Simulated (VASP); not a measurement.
# Lu (Fm-3m) in VASP: further runs

Runs on Lu. Level: PBE. Tasks: single point.

All numbers are computed with VASP 6.6.1; they aren't measurements. Logs are shortened: lines on timing, memory, paths and dates and some standing lists are left out, and cuts for length are marked.

**1. The cell of the first run**

Symmetry: Fm-3m, No. 225, cubic system. The conventional cell has a = 4.808 Å, b = 4.808 Å, c = 4.808 Å, α = 90.00°, β = 90.00°, γ = 90.00°. Lu (site symmetry m-3m) has 12 Lu at 3.40 Å within 4.5 Å.

This isn't the form of Lu at room conditions, which is hcp.

**2. Single point, PBE (27.79 Å³/atom)**

Input file INCAR:

```
SYSTEM = Lu
PREC = Accurate ; ENCUT = 520
EDIFF = 1E-6 ; ISMEAR = -1
SIGMA = 0.05 ; LREAL = .FALSE.
LASPH = .TRUE. ; NELM = 80
ALGO = Normal ; ISIF = 2
LWAVE = .FALSE. ; LCHARG = .FALSE.
GGA = PE ; NBANDS = 18
```

Input file KPOINTS:

```
regular mesh
0
G
  15 15 15
  0 0 0
```

Input file POSCAR:

```
Lu
1.0
    0.0000000000      2.4039612612      2.4039612612
    2.4039612612      0.0000000000      2.4039612612
    2.4039612612      2.4039612612      0.0000000000
Lu
1
Direct
    0.0000000000      0.0000000000      0.0000000000
```

Potentials or basis: VASP PAW PBE potentials, release 64 (Lu).

Run with:

```sh
$ cat potpaw_PBE.64/Lu/POTCAR > POTCAR
$ mpirun -np 1 vasp_std > vasp.out
```

OUTCAR:

```text
SYSTEM = Lu
   PREC = Accurate
   ENCUT = 520
   EDIFF = 1E-6
   ISMEAR = -1
   LREAL = .FALSE.
   LASPH = .TRUE.
   NELM = 80
   ISIF = 2
   GGA = PE

 ion  position               nearest neighbor table
   1  0.000  0.000  0.000-

  LATTYP: Found a face centered cubic cell.
 ALAT       =     4.8079225224

  Lattice vectors:

 A1 = (   0.0000000000,   2.4039612612,   2.4039612612)
 A2 = (   2.4039612612,   0.0000000000,   2.4039612612)
 A3 = (   2.4039612612,   2.4039612612,   0.0000000000)

Analysis of symmetry for initial positions (statically):
=====================================================================
 Subroutine PRICEL returns:
 Original cell was already a primitive cell.

 Routine SETGRP: Setting up the symmetry group for a
 face centered cubic supercell.

 Subroutine GETGRP returns: Found 48 space group operations
 (whereof 48 operations were pure point group operations)
 out of a pool of 48 trial point group operations.

The static configuration has the point symmetry O_h .

Analysis of symmetry for dynamics (positions and initial velocities):
=====================================================================
 Subroutine PRICEL returns:
 Original cell was already a primitive cell.

 Routine SETGRP: Setting up the symmetry group for a
 face centered cubic supercell.

 Subroutine GETGRP returns: Found 48 space group operations
 (whereof 48 operations were pure point group operations)
 out of a pool of 48 trial point group operations.

The dynamic configuration has the point symmetry O_h .

 Subroutine INISYM returns: Found 48 space group operations
 (whereof 48 operations are pure point group operations),
 and found     1 'primitive' translations

----------------------------------------------------------------------------------------

                                     Primitive cell

  volume of cell :      27.7851

  direct lattice vectors                    reciprocal lattice vectors
     0.000000000  2.403961261  2.403961261    -0.207990040  0.207990040  0.207990040
     2.403961261  0.000000000  2.403961261     0.207990040 -0.207990040  0.207990040
     2.403961261  2.403961261  0.000000000     0.207990040  0.207990040 -0.207990040

  length of vectors
     3.399714619  3.399714619  3.399714619     0.360249318  0.360249318  0.360249318

  position of ions in fractional coordinates (direct lattice)
     0.000000000  0.000000000  0.000000000

  ion indices of the primitive-cell ions
   primitive index   ion index
                 1           1

----------------------------------------------------------------------------------------

 KPOINTS: regular mesh

Automatic generation of k-mesh.
 Grid dimensions read from file:
 generate k-points for:   15   15   15

 Generating k-lattice:

  Cartesian coordinates                     Fractional coordinates (reciprocal lattice)
    -0.013866003  0.013866003  0.013866003     0.066666667  0.000000000  0.000000000
     0.013866003 -0.013866003  0.013866003     0.000000000  0.066666667  0.000000000
     0.013866003  0.013866003 -0.013866003     0.000000000  0.000000000  0.066666667

  Length of vectors
     0.024016621  0.024016621  0.024016621

  Shift w.r.t. Gamma in fractional coordinates (k-lattice)
     0.000000000  0.000000000  0.000000000

 Subroutine IBZKPT returns following result:
 ===========================================

 Found    120 irreducible k-points:

 Following reciprocal coordinates:
            Coordinates               Weight
  0.000000  0.000000  0.000000      1.000000
  0.066667  0.000000  0.000000      8.000000
  0.133333  0.000000  0.000000      8.000000
  0.200000  0.000000  0.000000      8.000000
  0.266667  0.000000  0.000000      8.000000
  0.333333  0.000000  0.000000      8.000000
[... 16 lines left out ...]
  0.133333  0.133333  0.000000      6.000000
  0.200000  0.133333  0.000000     24.000000
 [... further k-points ...]
   k-points           NKPTS =    120   k-points in BZ     NKDIM =    120   number of bands    NBANDS=     18
   number of dos      NEDOS =    301   number of ions     NIONS =      1
   total plane-waves  NPLWV =  21952
   dimension x,y,z NGX =    28 NGY =   28 NGZ =   28
   dimension x,y,z NGXF=    56 NGYF=   56 NGZF=   56
   ions per type =               1
   NGX,Y,Z   is equivalent  to a cutoff of  13.69, 13.69, 13.69 a.u.
   NGXF,Y,Z  is equivalent  to a cutoff of  27.38, 27.38, 27.38 a.u.
 SYSTEM =  Lu
   PREC   = accura    normal or accurate (medium, high low for compatibility)
   ISTART =      0    job   : 0-new  1-cont  2-samecut
   ICHARG =      2    charge: 1-file 2-atom 10-const
   ISPIN  =      1    spin polarized calculation?
   LNONCOLLINEAR =      F non collinear calculations
   LSORBIT =      F    spin-orbit coupling
   LASPH  =      T    aspherical Exc in radial PAW
   ENCUT  =  520.0 eV  38.22 Ry    6.18 a.u.   6.32  6.32  6.32*2*pi/ulx,y,z
   NELM   =     80;   NELMIN=  2; NELMDL= -5     # of ELM steps
   EDIFF  = 0.1E-05   stopping-criterion for ELM
   LREAL  =      F    real-space projection
   EDIFFG = 0.1E-04   stopping-criterion for IOM
   NSW    =      0    number of steps for IOM
   IBRION =     -1    ionic relax: 0-MD 1-quasi-New 2-CG
   NFREE  =      0    steps in history (QN), initial steepest desc. (CG)
   ISIF   =      2    stress and relaxation
   ISYM   =      2    0-nonsym 1-usesym 2-fastsym
   POTIM  = 0.5000    time-step for ionic-motion
   TEBEG  =    0.0;   TEEND  =   0.0 temperature during run
   PSTRESS=    0.0 pullay stress
   NELECT =      25.0000    total number of electrons
   NUPDOWN=      -1.0000    fix difference up-down
   EMIN   =  10.00;   EMAX   =-10.00  energy-range for DOS
   EFERMI =   0.00;   METHOD = LEGACY
   ISMEAR =    -1;   SIGMA  =   0.05  broadening in eV -4-tet -1-fermi 0-gaus
   EFERMI_NEDOS =   21; number of points for ismear=-14 and -15
   IALGO  =     38    algorithm
   IMIX   =      4    mixing-type and parameters
     AMIX     =   0.40;   BMIX     =  1.00
     AMIX_MAG =   1.60;   BMIX_MAG =  1.00
  volume/ion in A,a.u.               =      27.79       187.50
  Fermi-wavevector in a.u.,A,eV,Ry     =   1.580462  2.986640 33.985447  2.497860
  Thomas-Fermi vector in A             =   2.680686
   LORBIT       =      0    0 simple, 1 ext, 2 COOP (PROOUT), +10 PAW based schemes
   GGA     = PE    functional components
   LHFCALC =     F    Hartree Fock is set to
   AEXX    =    0.0000 exact exchange contribution
   IVDW    =     0    specifies the selected vdW correction
   LEPSILON=     F    determine dielectric tensor
   LRPA    =     F    only Hartree local field effects (RPA)
 non-spin polarized calculation
  energy-cutoff  :      520.00
  volume of cell :       27.79
 maximum number of plane-waves:       763
 NGX is ok and might be reduce to    28
   NGX = 13   NGY = 13   NGZ = 13

 number of electron      25.0000004 magnetization

 Free energy of the ion-electron system (eV)
  ---------------------------------------------------
  ext. energy  EPLUGINS =         0.00000000
  ---------------------------------------------------
  free energy    TOTEN  =        -4.47659804 eV

  energy without entropy =       -4.46486267  energy(sigma->0) =       -4.47073036

 E-fermi :   2.4617     XC(G=0): -10.8887

 val. band max:        2.4290382635   @ k =  -0.4667   0.2667   0.1333
 cond. band min:       2.4625578268   @ k =  -0.4000   0.4000   0.2000
 fundamental gap:      0.0335195633
 Fermi energy:         2.4616959491

 k-point     1 :       0.0000    0.0000    0.0000
  band No.  band energies     occupation
      1     -53.6546      2.00000
      2     -24.0484      2.00000
      3     -24.0484      2.00000
      4     -24.0484      2.00000
      5      -3.7325      2.00000
      6      -2.4933      2.00000
[... 10 lines left out ...]
     17       7.2748      0.00000
     18      12.9338      0.00000

 k-point     2 :       0.0667    0.0000    0.0000
  band No.  band energies     occupation
      1     -53.6530      2.00000
      2     -24.0750      2.00000
      3     -24.0518      2.00000
      4     -24.0518      2.00000
      5      -3.6024      2.00000
      6      -2.4906      2.00000
[... 10 lines left out ...]
     17       7.1972      0.00000
     18      13.2401      0.00000

 k-point     3 :       0.1333    0.0000    0.0000
  band No.  band energies     occupation
      1     -53.6485      2.00000
      2     -24.1492      2.00000
      3     -24.0614      2.00000
      4     -24.0614      2.00000
      5      -3.2248      2.00000
      6      -2.4830      2.00000
[... 10 lines left out ...]
     17       7.0441      0.00000
     18      13.9153      0.00000

 k-point     4 :       0.2000    0.0000    0.0000
  band No.  band energies     occupation
      1     -53.6419      2.00000
      2     -24.2565      2.00000
      3     -24.0755      2.00000
      4     -24.0755      2.00000
      5      -2.6398      2.00000
      6      -2.4734      2.00000
[... 10 lines left out ...]
     17       7.0298      0.00000
     18      13.3928      0.00000

 k-point     5 :       0.2667    0.0000    0.0000
  band No.  band energies     occupation
      1     -53.6343      2.00000
      2     -24.3771      2.00000
      3     -24.0916      2.00000
      4     -24.0916      2.00000
      5      -2.4693      2.00000
      6      -2.4334      2.00000
[... 10 lines left out ...]
     17       7.3508      0.00000
     18      12.5519      0.00000

 k-point     6 :       0.3333    0.0000    0.0000
  band No.  band energies     occupation
      1     -53.6270      2.00000
      2     -24.4898      2.00000
      3     -24.1069      2.00000
      4     -24.1069      2.00000
      5      -2.4715      2.00000
      6      -2.4233      2.00000
[... 307 lines left out ...]
 k-point    21 :      -0.1333    0.0667    0.0000
  band No.  band energies     occupation
      1     -53.6453      2.00000
      2     -24.1922      2.00000
      3     -24.0860      2.00000
      4     -24.0610      2.00000
      5      -2.9414      2.00000
      6      -2.4774      2.00000
[... 10 lines left out ...]
     17       7.3081      0.00000
     18      14.1769      0.00000

 k-point    22 :      -0.0667    0.0667    0.0000
  band No.  band energies     occupation
      1     -53.6504      2.00000
      2     -24.1118      2.00000
      3     -24.0671      2.00000
      4     -24.0531      2.00000
      5      -3.3896      2.00000
      6      -2.4862      2.00000
[... 10 lines left out ...]
     17       7.2613      0.00000
     18      13.7122      0.00000

 k-point    23 :       0.1333    0.1333    0.0000
  band No.  band energies     occupation
      1     -53.6465      2.00000
      2     -24.1467      2.00000
      3     -24.0835      2.00000
      4     -24.0835      2.00000
      5      -3.0558      2.00000
      6      -2.4787      2.00000
[... 10 lines left out ...]
     17       7.5385      0.00000
     18      14.4551      0.00000

 k-point    24 :       0.2000    0.1333    0.0000
  band No.  band energies     occupation
      1     -53.6416      2.00000
      2     -24.2166      2.00000
      3     -24.1013      2.00000
      4     -24.0966      2.00000
      5      -2.6227      2.00000
      6      -2.4696      2.00000
[... 10 lines left out ...]
     17       7.6602      0.00000
     18      14.9059      0.00000

 [... further k-points ...]

------------------------ aborting loop because EDIFF is reached ----------------------------------------

  FORCE on cell =-STRESS in cart. coord.  units (eV):
  Direction    XX          YY          ZZ          XY          YZ          ZX
  --------------------------------------------------------------------------------------
  -------------------------------------------------------------------------------------
  Total        0.3540047      0.3540047      0.3540047     -0.0000000      0.0000000      0.0000000
  in kB       20.4130205     20.4130205     20.4130205     -0.0000000      0.0000000      0.0000000
  external PRESSURE =      20.4130205 kB  Pullay stress =       0.0000000 kB

 VOLUME and BASIS-vectors are now :
 -----------------------------------------------------------------------------
  energy-cutoff  :      520.00
  volume of cell :       27.79
      direct lattice vectors                 reciprocal lattice vectors
     0.000000000  2.403961261  2.403961261    -0.207990040  0.207990040  0.207990040
     2.403961261  0.000000000  2.403961261     0.207990040 -0.207990040  0.207990040
     2.403961261  2.403961261  0.000000000     0.207990040  0.207990040 -0.207990040

 POSITION                                       TOTAL-FORCE (eV/Angst)
 -----------------------------------------------------------------------------------
      0.00000      0.00000      0.00000        -0.000000     -0.000000      0.000000
 -----------------------------------------------------------------------------------
    total drift:                               -0.000000     -0.000000     -0.000000

  FREE ENERGIE OF THE ION-ELECTRON SYSTEM (eV)
  ---------------------------------------------------
  free  energy   TOTEN  =        -4.4765980448 eV

  energy  without entropy=       -4.4648626665  energy(sigma->0) =       -4.47073036
```

It took 37 s on 1 thread of AMD EPYC 9R45 (Zen 5), shared host; peak memory 0.18 GiB.

What came out:

| Quantity | Value |
| --- | --- |
| Free energy | -4.4766 eV |
| Pressure | 2.0 GPa |
| Band gap on the k mesh | zero (an odd number of electrons rules out a gap without spin polarisation) |

Levels at points of the mesh, in eV from the Fermi level:
| k point | band 9 | band 10 | band 11 | band 12 | band 13 | band 14 | band 15 | band 16 |
| --- | --- | --- | --- | --- | --- | --- | --- | --- |
| (0.00, 0.00, 0.00) | -4.90 | -4.81 | -4.81 | -4.81 | 2.30 | 2.30 | 2.30 | 4.81 |

Caveat: spin-orbit coupling is left out, which moves the levels of the heavy elements.

**3. Single point, PBE (28.36 Å³/atom)**

This run uses another cell than the first one, of 28.36 Å³/atom.

Input file INCAR:

```
SYSTEM = Lu
PREC = Accurate
ENCUT = 520
EDIFF = 1E-6
ISMEAR = -1
SIGMA = 0.05
LREAL = .FALSE.
LASPH = .TRUE.
NELM = 80
ALGO = Normal
ISIF = 2
LWAVE = .FALSE.
LCHARG = .FALSE.
GGA = PE
NBANDS = 18
```

KPOINTS is that of step 2.

Input file POSCAR:

```
Lu
1.0
    0.0000000000      2.4205408283      2.4205408283
    2.4205408283      0.0000000000      2.4205408283
    2.4205408283      2.4205408283      0.0000000000
Lu
1
Direct
    0.0000000000      0.0000000000      0.0000000000
```

Potentials or basis: VASP PAW PBE potentials, release 64 (Lu).

Run with:

```sh
$ cat potpaw_PBE.64/Lu/POTCAR > POTCAR
$ mpirun -np 1 vasp_std > vasp.out
```

Wall time 37 s (1 thread of AMD EPYC 9R45 (Zen 5), shared host); peak memory 0.18 GiB.

The run converged. Its results:

```
Free energy            : -4.4824 eV
Pressure               : 1.1 GPa
Band gap on the k mesh : zero (an odd number of electrons rules out a gap without spin polarisation)
```

Levels at points of the mesh, in eV from the Fermi level:
```tsv
k point	band 9	band 10	band 11	band 12	band 13	band 14	band 15	band 16
(0.00, 0.00, 0.00)	-4.93	-4.85	-4.85	-4.85	2.28	2.28	2.28	4.73
```

Caveat: spin-orbit coupling is left out, which moves the levels of the heavy elements.

**4. Single point, PBE**

This run uses another cell than the first one, of 28.94 Å³/atom.

Input file INCAR:

```
SYSTEM = Lu
PREC = Accurate
ENCUT = 520
EDIFF = 1E-6
ISMEAR = -1
SIGMA = 0.05
LREAL = .False.
LASPH = .True.
NELM = 100
ALGO = Normal
ISIF = 2
LWAVE = .False.
LCHARG = .True.
GGA = PE
LELF = .True.
LVHAR = .True.
NBANDS = 18
```

Input file KPOINTS:

```
regular mesh
0
Gamma
  15 15 15
  0 0 0
```

Input file POSCAR:

```
Lu
1.0
    0.0000000000      2.4368963300      2.4368963300
    2.4368963300      0.0000000000      2.4368963300
    2.4368963300      2.4368963300      0.0000000000
Lu
1
Direct
    0.0000000000      0.0000000000      0.0000000000
```

Run with:

```sh
$ cat potpaw_PBE.64/Lu/POTCAR > POTCAR
$ mpirun -np 1 vasp_std > vasp.out
```

Wall time 38 s (1 thread of AMD EPYC 9R45 (Zen 5), shared host); peak memory 0.18 GiB.

The run converged. Its results:

- Free energy: -4.4847 eV
- Pressure: 0.2 GPa
- Band gap on the k mesh: zero (an odd number of electrons rules out a gap without spin polarisation)

Levels at points of the mesh, in eV from the Fermi level:
| k point | band 9 | band 10 | band 11 | band 12 | band 13 | band 14 | band 15 | band 16 |
| --- | --- | --- | --- | --- | --- | --- | --- | --- |
| (0.00, 0.00, 0.00) | -4.97 | -4.89 | -4.89 | -4.89 | 2.26 | 2.26 | 2.26 | 4.65 |

Caveat: spin-orbit coupling is left out, which moves the levels of the heavy elements.

[end of part 1 of 2]

The gap in the log of VASP goes by the Fermi energy; the results here count the filled bands.